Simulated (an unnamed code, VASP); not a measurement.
# Os in VASP and in the unnamed code

```
Os
1.0
     1.37469    0.79368    6.55595
    -1.37469    0.79368    6.55595
     0.00000   -1.58736    6.55595
Os
3
Direct
  0.00000 0.00000 0.00000
  0.22065 0.22065 0.22065
  0.77935 0.77935 0.77935
```

Alike in both runs: functional PBE; k mesh 9 × 9 × 9; occupations gaussian, width 0.1 eV; no spin polarisation.

The unnamed code relaxed the structure, and its values are those at the end. VASP's run is a single point on that final structure, the one shown.

|  | VASP | unnamed code |
| --- | --- | --- |
| version | VASP 6.6.1 | unnamed code |
| potentials or method | VASP PAW PBE potentials, release 64 (Os) | scalar-relativistic, plane waves, PAW |
| plane-wave cutoff (eV) | 520 | 420 |
| valence electrons in the cell | 24 | 48 |

```tsv
	VASP	unnamed code	unnamed code less VASP
gap on the k mesh at the Fermi level (eV)	none	none	-
pressure (GPa)	-0.1	0.1	+0.15
rms of the force components (eV/Å)	0.009	0.006	-0.0032
```

A gap of «none» marks a metal or a gap that the smearing closes. With one functional, cell and mesh, what is left measures potentials, basis and numerics. VASP's potentials hold 24 valence electrons a cell and the unnamed code's 48, so a difference there can come from the potentials and not from the codes.

Spin-orbit coupling is off throughout.
